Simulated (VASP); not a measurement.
A run of VASP 6.6.1 is set up as follows.

INCAR

```
PREC = Accurate
ENCUT = 500
EDIFF = 1E-6
ISMEAR = -1
SIGMA = 0.05
LREAL = F
LASPH = T
NELM = 120
ALGO = Normal
ISIF = 2
LWAVE = F
LCHARG = F
NBANDS = 16
GGA_COMPAT = F
```

Contents of KPOINTS:

```
Automatic mesh
0
Gamma
  9 9 9
```

POSCAR

```
SiRu
1.0
    2.8767121567      0.0000000000      0.0000000000
    0.0000000000      2.8767121567      0.0000000000
    0.0000000000      0.0000000000      2.8767121567
Ru Si
1 1
Direct
    0.0000000000      0.0000000000      0.0000000000
    0.5000000000      0.5000000000      0.5000000000
```

Potentials or basis: VASP PAW LDA potentials, release 64 (Ru_pv, Si).

Launch:

```console
$ cat potpaw_LDA.64/Ru_pv/POTCAR potpaw_LDA.64/Si/POTCAR > POTCAR
$ mpirun -np 1 vasp_std > vasp.out
```

Question: What does it give for the pressure?

Answer: 6.5 GPa.

Question: Estimate the band gap on the k mesh.

Answer: Zero (band 9 reaches 14.30 eV, above the bottom of band 10 at 14.01 eV).

Time and hardware: the LDA single point behind this (2 atoms in its input) needed 14 s (wall time) on one MPI rank of AMD EPYC 7R43 (Zen 3). The host was shared with other jobs.
